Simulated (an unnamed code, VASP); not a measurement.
**Two plane-wave programs on GaPt2F**

INCAR

```
PREC = Accurate
ENCUT = 700
EDIFF = 1E-6
ISMEAR = 0
SIGMA = 0.1
LREAL = False
LASPH = True
NELM = 200
ALGO = Normal
ISIF = 2
LWAVE = False
LCHARG = True
ISPIN = 2
MAGMOM = 0 1 1 0
LORBIT = 11
LMAXMIX = 4
GGA = PE
LELF = True
LVHAR = True
NBANDS = 40
GGA_COMPAT = False
```

File KPOINTS:

```
Automatic mesh
0
Gamma
  6 6 4
```

Contents of POSCAR:

```
GaPt2F
1.0
    3.3781497800      0.0000000000      0.0000000000
   -1.6890748900      2.9255635300      0.0000000000
    0.0000000000      0.0000000000      6.1358355300
Ga Pt F
1 2 1
Direct
    0.0000000000      0.0000000000      0.0000000000
    0.0000000000      0.0000000000      0.2735285200
    0.0000000000      0.0000000000      0.7264714800
    0.0000000000      0.0000000000      0.5000000000
```

Input for the unnamed code:

```yaml
crystal:
  lattice:
    - [3.37814978, 0.0, 0.0]
    - [-1.68907489, 2.92556353, 0.0]
    - [0.0, 0.0, 6.13583553]
  atoms:
    - { symbol: Ga, position: [0.0, 0.0, 0.0] }
    - { symbol: Pt, position: [0.0, 0.0, 0.27352852], spin: 1.0 }
    - { symbol: Pt, position: [0.0, 0.0, 0.72647148], spin: 1.0 }
    - { symbol: F, position: [0.0, 0.0, 0.5] }
basis:
  ecutwfc: 420
kpoints:
  mp_grid: { grid: [6, 6, 4] }
hamiltonian:
  xc: pbe
scf:
  occupations: { method: gaussian, width: 0.1 }
  lower_state_search: "off"
output:
  forces: true
  stress: true
  eigenvalues: true
  populations: true
magnetization:
  spin_polarized: true
```

Alike in both runs: task single point; functional PBE; k mesh 6 × 6 × 4; occupations gaussian, width 0.1 eV; collinear spin.

|  | VASP | unnamed code |
| --- | --- | --- |
| version | VASP 6.6.1 | unnamed code |
| potentials or method | VASP PAW PBE potentials, release 64 (Ga_d, Pt_sv_GW, F) | scalar-relativistic, plane waves, PAW |
| plane-wave cutoff (eV) | 700 | 420 |
| valence electrons in the cell | 56 | 56 |

|  | VASP | unnamed code | unnamed code less VASP |
| --- | --- | --- | --- |
| gap on the k mesh at the Fermi level (eV) | none | none | - |
| rms of the force components (eV/Å) | 9.266 | 7.440 | -1.8258 |
| net moment per atom (μB) | 0.00 | 0.00 | 0.000 |

Atom by atom the forces differ by 1.826 eV/Å (rms over components). A gap of «none» marks a metal or a gap that the smearing closes. With one functional, cell and mesh, what is left measures potentials, basis and numerics. The unnamed code's warnings: seeded moment not kept.

Neither program's run includes spin-orbit coupling.

How long it took:

|  | unnamed code | VASP |
| --- | --- | --- |
| wall time | 6.8 s | not given |
| run on | 1 thread | 1 core |
| processor | Arm Neoverse V2 | AMD EPYC 7R13 (Zen 3) |
| launch command | `dft run input.yaml --threads 1 --pin off --max-ram 2048MiB --backend cpu --events-out ev --progress --plain --runs-dir out` | `mpirun -np 1 vasp_std > vasp.out` |

Each time is that of a single run on a host shared with other jobs, which can slow it. A time includes anything else that the run computed. The unnamed code was a development build. These times show the scale of the cost.
